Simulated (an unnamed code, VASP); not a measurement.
# One calculation of KTaO3, two programs

POSCAR

```
KTaO3
1.0
    3.9081344900      0.0000000000      0.0000000000
    0.0000000000      3.9081344900      0.0000000000
    0.0000000000      0.0000000000      3.9081344900
K Ta O
1 1 3
Direct
    0.5000000000      0.5000000000      0.5000000000
    0.0000000000      0.0000000000      0.0000000000
    0.5000000000      0.0000000000      0.0000000000
    0.0000000000      0.5000000000      0.0000000000
    0.0000000000      0.0000000000      0.5000000000
```

Contents of INCAR.step1:

```
ALGO = Normal
EDIFF = 1E-4
ENCUT = 520
GGA = PE
ISMEAR = -1
LASPH = True
LCHARG = False
LREAL = False
LWAVE = True
NELM = 60
PREC = Accurate
SIGMA = 0.02
```

Contents of INCAR.step2:

```
ALGO = Normal
EDIFF = 1E-6
EDIFFG = -0.01
ENCUT = 520
IBRION = 2
ISIF = 2
ISMEAR = -1
ISTART = 1
LASPH = True
LCHARG = False
LMIXTAU = True
LREAL = False
LWAVE = False
METAGGA = R2SCAN
NELM = 60
NSW = 50
PREC = Accurate
SIGMA = 0.02
```

KPOINTS

```
k-points
0
Gamma
  8 8 8
```

Input for the unnamed code:

```yaml
crystal:
  lattice:
    - [3.90813449, 0.0, 0.0]
    - [0.0, 3.90813449, 0.0]
    - [0.0, 0.0, 3.90813449]
  atoms:
    - { symbol: K, position: [0.5, 0.5, 0.5] }
    - { symbol: Ta, position: [0.0, 0.0, 0.0] }
    - { symbol: O, position: [0.5, 0.0, 0.0] }
    - { symbol: O, position: [0.0, 0.5, 0.0] }
    - { symbol: O, position: [0.0, 0.0, 0.5] }
  symmetry: { tolerance: 0.0003 }
hamiltonian:
  xc: r2scan
  pseudopotentials: { kind: paw, paw: { folder: soft_1 } }
basis:
  ecutwfc: 500
magnetization:
  spin_polarized: false
scf:
  occupations: { method: fermi_dirac, width: 0.02 }
kpoints:
  mp_grid: { grid: [8, 8, 8], shift: [0, 0, 0] }
  band_path:
    path:
      - [0.0, 0.0, 0.0]
      - [0.0, 0.5, 0.0]
      - [0.5, 0.5, 0.0]
      - [0.0, 0.0, 0.0]
      - [0.5, 0.5, 0.5]
      - [0.0, 0.5, 0.0]
      - [0.5, 0.5, 0.5]
      - [0.5, 0.5, 0.0]
    npoints: 10
output:
  forces: true
  stress: true
  eigenvalues: true
  write_potential: true
  elf: true
  volumetric_format: npy
  dos: { e_range: [-12, 8], de: 0.05 }
relax:
  max_steps: 30
```

Alike in both runs: task relaxation of the atoms; functional r2SCAN; k mesh 8 × 8 × 8; occupations fermi-dirac, width 0.02 eV; no spin polarisation.

|  | VASP | unnamed code |
| --- | --- | --- |
| version | VASP 6.6.1 | unnamed code |
| potentials or method | VASP PAW PBE potentials, release 64 (K_sv, Ta_pv, O) | PAW plane waves |
| plane-wave cutoff (eV) | 520 | 500 |
| valence electrons in the cell | 38 | 40 |

```csv
,VASP,unnamed code,unnamed code less VASP
"gap on the k mesh at the Fermi level, each at its own relaxed structure (eV)",2.75,2.80,+0.049
```

VASP's potentials were made for PBE, not for r2SCAN. VASP's potentials hold 38 valence electrons a cell and the unnamed code's 40, so a difference there can come from the potentials and not from the codes. The unnamed code's warnings: stress scf threshold loose.

Spin-orbit coupling is off throughout. Noted on VASP's run: the relaxation stopped at its first step, so nothing moved.

How long it took:

|  | unnamed code | VASP |
| --- | --- | --- |
| wall time | 12 s | not given |
| run on | 2 threads | 1 core |
| processor | Arm Neoverse V1 | AMD EPYC 7R13 |
| launch command | `dft run input.yaml --threads 2 --pin off --max-ram 5632MiB --backend cpu --events-out ev --progress --plain --runs-dir out` | `mpirun -np 1 vasp_std > vasp.out` |

Each time is that of a single run on a shared host, so it is rough. The unnamed code's time covers its whole relaxation. The unnamed code was a development build.
